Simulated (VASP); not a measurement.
# In (I4/mmm) in VASP: further runs, part 2 of 2

VASP 6.6.1. The steps go on from the part before.

## (3) Single point, PBEsol

This run uses another cell than the first one, of 20.12 Å³/atom.

INCAR

```
SYSTEM = In
PREC = Accurate
ENCUT = 500
EDIFF = 1E-6
ISMEAR = -1
SIGMA = 0.1
LREAL = .FALSE.
LASPH = .TRUE.
NELM = 120
ALGO = Normal
ISIF = 2
LWAVE = .FALSE.
LCHARG = .TRUE.
GGA = PS
LELF = .TRUE.
LVHAR = .TRUE.
NBANDS = 12
GGA_COMPAT = .FALSE.
```

KPOINTS

```
regular mesh
0
G
  8 8 8
  0 0 0
```

POSCAR

```
In
1.0
   -1.4540992347      1.4540992347      2.3783526767
    1.4540992347     -1.4540992347      2.3783526767
    1.4540992347      1.4540992347     -2.3783526767
In
1
Direct
    0.0000000000      0.0000000000      0.0000000000
```

Potentials or basis: VASP PAW PBE potentials, release 64 (In_d).

Run with:

```bash
$ cat potpaw_PBE.64/In_d/POTCAR > POTCAR
$ mpirun -np 1 vasp_std > vasp.out
```

OUTCAR:

```text
SYSTEM = In
   PREC = Accurate
   ENCUT = 500
   EDIFF = 1E-6
   ISMEAR = -1
   LREAL = .FALSE.
   LASPH = .TRUE.
   NELM = 120
   ISIF = 2
   GGA = PS

 ion  position               nearest neighbor table
   1  0.000  0.000  0.000-

  LATTYP: Found a body centered tetragonal cell.
 ALAT       =     2.9081984694
 C/A-ratio  =     1.6356192342

  Lattice vectors:

 A1 = (  -1.4540992347,   1.4540992347,   2.3783526767)
 A2 = (   1.4540992347,  -1.4540992347,   2.3783526767)
 A3 = (   1.4540992347,   1.4540992347,  -2.3783526767)

Analysis of symmetry for initial positions (statically):
=====================================================================
 Subroutine PRICEL returns:
 Original cell was already a primitive cell.

 Routine SETGRP: Setting up the symmetry group for a
 body centered tetragonal supercell.

 Subroutine GETGRP returns: Found 16 space group operations
 (whereof 16 operations were pure point group operations)
 out of a pool of 16 trial point group operations.

The static configuration has the point symmetry D_4h.

Analysis of symmetry for dynamics (positions and initial velocities):
=====================================================================
 Subroutine PRICEL returns:
 Original cell was already a primitive cell.

 Routine SETGRP: Setting up the symmetry group for a
 body centered tetragonal supercell.

 Subroutine GETGRP returns: Found 16 space group operations
 (whereof 16 operations were pure point group operations)
 out of a pool of 16 trial point group operations.

The dynamic configuration has the point symmetry D_4h.

 Subroutine INISYM returns: Found 16 space group operations
 (whereof 16 operations are pure point group operations),
 and found     1 'primitive' translations

----------------------------------------------------------------------------------------

                                     Primitive cell

[... 112 lines left out ...]
   LORBIT       =      0    0 simple, 1 ext, 2 COOP (PROOUT), +10 PAW based schemes
   GGA     = PS    functional components
   LHFCALC =     F    Hartree Fock is set to
   AEXX    =    0.0000 exact exchange contribution
   IVDW    =     0    specifies the selected vdW correction
   LEPSILON=     F    determine dielectric tensor
   LRPA    =     F    only Hartree local field effects (RPA)
 non-spin polarized calculation
  energy-cutoff  :      500.00
  volume of cell :       20.12
 maximum number of plane-waves:       524
   NGX = 11   NGY = 11   NGZ = 11

 number of electron      12.9999997 magnetization

 Free energy of the ion-electron system (eV)
  ---------------------------------------------------
  ext. energy  EPLUGINS =         0.00000000
  ---------------------------------------------------
  free energy    TOTEN  =        -2.73876926 eV

  energy without entropy =       -2.73225213  energy(sigma->0) =       -2.73551069

 E-fermi :  10.9671     XC(G=0): -11.7198

 val. band max:       10.9308021699   @ k =   0.2500   0.2500   0.2500
 cond. band min:      11.0432132253   @ k =  -0.3750  -0.3750   0.3750
 fundamental gap:      0.1124110553
 Fermi energy:        10.9671455413

 k-point     1 :       0.0000    0.0000    0.0000
  band No.  band energies     occupation
      1      -4.5037      2.00000
      2      -4.0859      2.00000
      3      -4.0678      2.00000
      4      -4.0678      2.00000
      5      -3.6981      2.00000
      6      -0.8644      2.00000
      7      22.9849      0.00000
      8      23.7641      0.00000
      9      23.7641      0.00000
     10      24.1710      0.00000
     11      25.6982      0.00000
     12      27.4291      0.00000
[... 331 lines left out ...]
 k-point    24 :       0.3750    0.1250    0.1250
  band No.  band energies     occupation
      1      -4.3169      2.00000
      2      -4.2388      2.00000
      3      -3.9734      2.00000
      4      -3.9248      2.00000
      5      -3.5186      2.00000
      6       7.3657      2.00000
      7       7.6104      2.00000
      8      16.8075      0.00000
      9      17.2582      0.00000
     10      20.7614      0.00000
     11      23.7089      0.00000
     12      30.4337      0.00000

 [... further k-points ...]

------------------------ aborting loop because EDIFF is reached ----------------------------------------

  FORCE on cell =-STRESS in cart. coord.  units (eV):
  Direction    XX          YY          ZZ          XY          YZ          ZX
  --------------------------------------------------------------------------------------
  -------------------------------------------------------------------------------------
  Total        2.5031856      2.5031856      2.5014523      0.0000000      0.0000000      0.0000000
  in kB      199.3789498    199.3789498    199.2408862      0.0000000      0.0000000      0.0000000
  external PRESSURE =     199.3329286 kB  Pullay stress =       0.0000000 kB

 VOLUME and BASIS-vectors are now :
 -----------------------------------------------------------------------------
  energy-cutoff  :      500.00
  volume of cell :       20.12
      direct lattice vectors                 reciprocal lattice vectors
    -1.454099235  1.454099235  2.378352677     0.000000000  0.343855487  0.210229545
     1.454099235 -1.454099235  2.378352677     0.343855487  0.000000000  0.210229545
     1.454099235  1.454099235 -2.378352677     0.343855487  0.343855487  0.000000000

 POSITION                                       TOTAL-FORCE (eV/Angst)
 -----------------------------------------------------------------------------------
      0.00000      0.00000      0.00000         0.000000      0.000000      0.000000
 -----------------------------------------------------------------------------------
    total drift:                                0.000000      0.000000     -0.000000

  FREE ENERGIE OF THE ION-ELECTRON SYSTEM (eV)
  ---------------------------------------------------
  free  energy   TOTEN  =        -2.7387692561 eV

  energy  without entropy=       -2.7322521287  energy(sigma->0) =       -2.73551069
```

OSZICAR:

```text
N       E                     dE             d eps       ncg     rms          rms(c)
DAV:   1     0.778871619310E+02    0.77887E+02   -0.62267E+03  1448   0.149E+03
DAV:   2     0.537919419356E+00   -0.77349E+02   -0.75421E+02  1496   0.302E+02
DAV:   3    -0.274863933214E+01   -0.32866E+01   -0.32781E+01  1724   0.629E+01
DAV:   4    -0.281553987067E+01   -0.66901E-01   -0.66883E-01  1708   0.845E+00
DAV:   5    -0.281873028099E+01   -0.31904E-02   -0.31903E-02  1984   0.175E+00    0.409E+00
DAV:   6    -0.275499751555E+01    0.63733E-01   -0.88896E-02  1792   0.700E+00    0.196E+00
DAV:   7    -0.274031649611E+01    0.14681E-01   -0.24738E-02  2216   0.344E+00    0.430E-01
DAV:   8    -0.273876595473E+01    0.15505E-02   -0.13287E-03  1740   0.671E-01    0.363E-02
DAV:   9    -0.273876813128E+01   -0.21765E-05   -0.23092E-05  2084   0.648E-02    0.181E-02
DAV:  10    -0.273876930657E+01   -0.11753E-05   -0.10071E-06  1220   0.176E-02    0.195E-03
DAV:  11    -0.273876925608E+01    0.50496E-07   -0.36280E-07   968   0.104E-02
   1 F= -.27387693E+01 E0= -.27355107E+01  d E =-.651713E-02
```

Run time: 13 s. Hardware: 1 thread of Intel Xeon 8481C, shared host; peak memory 0.14 GiB.

What came out:

```yaml
Free_energy: -2.7388 eV
Pressure: 19.9 GPa
Band_gap_on_the_k_mesh: zero (an odd number of electrons rules out a gap without spin polarisation)
```

Levels at points of the mesh, in eV from the Fermi level:
```tsv
k point	band 3	band 4	band 5	band 6	band 7	band 8	band 9	band 10
(0.00, 0.00, 0.00)	-15.03	-15.03	-14.67	-11.83	12.02	12.80	12.80	13.20
(0.50, 0.00, 0.00)	-15.02	-14.60	-14.48	-4.85	-4.54	7.62	12.05	12.07
(0.50, 0.50, 0.00)	-14.62	-14.58	-14.29	-2.69	-0.56	3.37	4.17	8.08
(0.50, 0.50, 0.50)	-14.53	-14.50	-14.50	-4.46	-3.81	6.09	6.09	10.14
```

Caveat: the cell stands under pressure; the PAW data sets were made with another functional, which shifts forces and pressure a little; spin-orbit coupling is left out, which moves the levels of the heavy elements.

## (4) Single point, PBEsol

This run uses another cell than the first one, of 25.57 Å³/atom.

INCAR

```
PREC     = Accurate       # precision mode
ENCUT    = 500            # plane-wave cutoff, eV
EDIFF    = 1E-6           # SCF threshold, eV
ISMEAR   = -1             # smearing method
SIGMA    = 0.1            # smearing width, eV
LREAL    = False          # projectors in reciprocal space
LASPH    = True           # aspherical terms in the spheres
NELM     = 120            # most SCF steps
ALGO     = Normal         # electronic algorithm
ISIF     = 2              # what is computed and relaxed
LWAVE    = False          # write WAVECAR
LCHARG   = True           # write CHGCAR
GGA      = PS             # functional
LELF     = True           # ELF
LVHAR    = True         
NBANDS   = 12             # bands
GGA_COMPAT= False
```

KPOINTS

```
Automatic mesh
0
Gamma
  8 8 8
```

POSCAR

```
In
1.0
   -1.5526614050      1.5526614050      2.6514841017
    1.5526614050     -1.5526614050      2.6514841017
    1.5526614050      1.5526614050     -2.6514841017
In
1
Direct
    0.0000000000      0.0000000000      0.0000000000
```

Potentials or basis: VASP PAW PBE potentials, release 64 (In_d).

Run with:

```bash
$ cat potpaw_PBE.64/In_d/POTCAR > POTCAR
$ mpirun -np 1 vasp_std > vasp.out
```

OUTCAR:

```text
PREC = Accurate
   ENCUT = 500
   EDIFF = 1E-6
   ISMEAR = -1
   LREAL = False
   LASPH = True
   NELM = 120
   ISIF = 2
   GGA = PS

 ion  position               nearest neighbor table
   1  0.000  0.000  0.000-

  LATTYP: Found a body centered tetragonal cell.
 ALAT       =     3.1053228100
 C/A-ratio  =     1.7077027182

  Lattice vectors:

 A1 = (  -1.5526614050,   1.5526614050,   2.6514841017)
 A2 = (   1.5526614050,  -1.5526614050,   2.6514841017)
 A3 = (   1.5526614050,   1.5526614050,  -2.6514841017)

Analysis of symmetry for initial positions (statically):
=====================================================================
 Subroutine PRICEL returns:
 Original cell was already a primitive cell.

 Routine SETGRP: Setting up the symmetry group for a
 body centered tetragonal supercell.

 Subroutine GETGRP returns: Found 16 space group operations
 (whereof 16 operations were pure point group operations)
 out of a pool of 16 trial point group operations.

The static configuration has the point symmetry D_4h.

Analysis of symmetry for dynamics (positions and initial velocities):
=====================================================================
 Subroutine PRICEL returns:
 Original cell was already a primitive cell.

 Routine SETGRP: Setting up the symmetry group for a
 body centered tetragonal supercell.

 Subroutine GETGRP returns: Found 16 space group operations
 (whereof 16 operations were pure point group operations)
 out of a pool of 16 trial point group operations.

The dynamic configuration has the point symmetry D_4h.

 Subroutine INISYM returns: Found 16 space group operations
 (whereof 16 operations are pure point group operations),
 and found     1 'primitive' translations

----------------------------------------------------------------------------------------

[... 114 lines left out ...]
   LORBIT       =      0    0 simple, 1 ext, 2 COOP (PROOUT), +10 PAW based schemes
   GGA     = PS    functional components
   LHFCALC =     F    Hartree Fock is set to
   AEXX    =    0.0000 exact exchange contribution
   IVDW    =     0    specifies the selected vdW correction
   LEPSILON=     F    determine dielectric tensor
   LRPA    =     F    only Hartree local field effects (RPA)
 non-spin polarized calculation
  energy-cutoff  :      500.00
  volume of cell :       25.57
 maximum number of plane-waves:       663
 NGX is ok and might be reduce to    28

 number of electron      12.9999999 magnetization

 Free energy of the ion-electron system (eV)
  ---------------------------------------------------
  ext. energy  EPLUGINS =         0.00000000
  ---------------------------------------------------
  free energy    TOTEN  =        -3.00701189 eV

  energy without entropy =       -2.99877895  energy(sigma->0) =       -3.00289542

 E-fermi :   7.5986     XC(G=0): -10.5113

 val. band max:        7.5980832788   @ k =  -0.2500   0.5000   0.2500
 cond. band min:       7.6318860860   @ k =  -0.3750  -0.3750   0.2500
 fundamental gap:      0.0338028072
 Fermi energy:         7.5986421233

 k-point     1 :       0.0000    0.0000    0.0000
  band No.  band energies     occupation
      1      -7.1907      2.00000
      2      -6.9488      2.00000
      3      -6.8615      2.00000
      4      -6.8615      2.00000
      5      -6.6595      2.00000
      6      -2.1160      2.00000
      7      18.2411      0.00000
      8      18.4088      0.00000
      9      18.4088      0.00000
     10      19.5800      0.00000
     11      20.5238      0.00000
     12      21.9182      0.00000
[... 331 lines left out ...]
 k-point    24 :       0.3750    0.1250    0.1250
  band No.  band energies     occupation
      1      -7.0051      2.00000
      2      -6.9663      2.00000
      3      -6.8317      2.00000
      4      -6.8076      2.00000
      5      -6.5701      2.00000
      6       4.2784      2.00000
      7       5.3260      2.00000
      8      12.7218      0.00000
      9      13.2295      0.00000
     10      16.3032      0.00000
     11      18.1205      0.00000
     12      24.2933      0.00000

 [... further k-points ...]

------------------------ aborting loop because EDIFF is reached ----------------------------------------

  FORCE on cell =-STRESS in cart. coord.  units (eV):
  Direction    XX          YY          ZZ          XY          YZ          ZX
  --------------------------------------------------------------------------------------
  -------------------------------------------------------------------------------------
  Total       -0.0000577     -0.0000577     -0.0032933      0.0000000      0.0000000      0.0000000
  in kB       -0.0036168     -0.0036168     -0.2063679      0.0000000      0.0000000      0.0000000
  external PRESSURE =      -0.0712005 kB  Pullay stress =       0.0000000 kB

 VOLUME and BASIS-vectors are now :
 -----------------------------------------------------------------------------
  energy-cutoff  :      500.00
  volume of cell :       25.57
      direct lattice vectors                 reciprocal lattice vectors
    -1.552661405  1.552661405  2.651484102     0.000000000  0.322027712  0.188573637
     1.552661405 -1.552661405  2.651484102     0.322027712  0.000000000  0.188573637
     1.552661405  1.552661405 -2.651484102     0.322027712  0.322027712  0.000000000

 POSITION                                       TOTAL-FORCE (eV/Angst)
 -----------------------------------------------------------------------------------
      0.00000      0.00000      0.00000         0.000000      0.000000      0.000000
 -----------------------------------------------------------------------------------
    total drift:                               -0.000000     -0.000000     -0.000000

  FREE ENERGIE OF THE ION-ELECTRON SYSTEM (eV)
  ---------------------------------------------------
  free  energy   TOTEN  =        -3.0070118914 eV

  energy  without entropy=       -2.9987789454  energy(sigma->0) =       -3.00289542
```

stdout:

```text
POSCAR found type information on POSCAR In
 POSCAR found :  1 types and       1 ions
 scaLAPACK will be used
 -----------------------------------------------------------------------------
|                                                                             |
|                                                                             |
|     You enforced a specific xc type in the INCAR file but a different       |
|     I HOPE YOU KNOW WHAT YOU ARE DOING!                                     |
|                                                                             |
 -----------------------------------------------------------------------------

 LDA part: xc-table for (Slater+PW92), standard interpolation
 POSCAR, INCAR and KPOINTS ok, starting setup
 FFT: planning ... GRIDC
 FFT: planning ... GRID_SOFT
 FFT: planning ... GRID
 WAVECAR not read
 entering main loop
```

Run time: 10 s. Hardware: 1 thread of Intel Xeon 8481C, shared host; peak memory 0.16 GiB.

What came out:

- Free energy: -3.0070 eV
- Pressure: 0.0 GPa
- Band gap on the k mesh: zero (an odd number of electrons rules out a gap without spin polarisation)

Levels at points of the mesh, in eV from the Fermi level:
```csv
k point,band 2,band 3,band 4,band 5,band 6,band 7,band 8,band 9,band 10,band 11
"(0.00, 0.00, 0.00)",-14.55,-14.46,-14.46,-14.26,-9.71,10.64,10.81,10.81,11.98,12.93
"(0.50, 0.00, 0.00)",-14.65,-14.46,-14.26,-14.18,-4.23,-3.44,6.12,9.87,10.65,12.07
"(0.50, 0.50, 0.00)",-14.74,-14.30,-14.25,-14.04,-1.58,-0.84,2.87,4.05,6.71,7.25
"(0.50, 0.50, 0.50)",-14.71,-14.21,-14.21,-14.20,-4.19,-3.32,5.97,5.97,9.38,9.71
```

Caveat: the PAW data sets were made with another functional, which shifts forces and pressure a little; spin-orbit coupling is left out, which moves the levels of the heavy elements.

## (5) Overview

| cell | gap on the mesh (eV) | pressure (GPa) |
| --- | --- | --- |
| a = 3.019 Å, angles 124.7, 124.7, 82.1°, 1 atom | none | 40.0 |
| a = 3.144 Å, angles 124.9, 124.9, 81.7°, 1 atom | none | 19.9 |
| a = 3.443 Å, angles 126.4, 126.4, 79.3°, 1 atom | none | 0.0 |

Alike in all rows: task single point; level PBEsol; potentials or basis VASP PAW PBE potentials, release 64 (In_d); no spin polarisation; k mesh 8 × 8 × 8; cutoff (eV) 500; smearing fermi-dirac 0.1 eV.

Caveats: the PAW data sets were made with another functional, which shifts forces and pressure a little; spin-orbit coupling is left out, which moves the levels of the heavy elements; the cell stands under pressure (at least some runs).

Total energies depend on the potentials used, so only differences within one code and one set of settings carry meaning.

The gap in the log of VASP goes by the Fermi energy; the results here count the filled bands.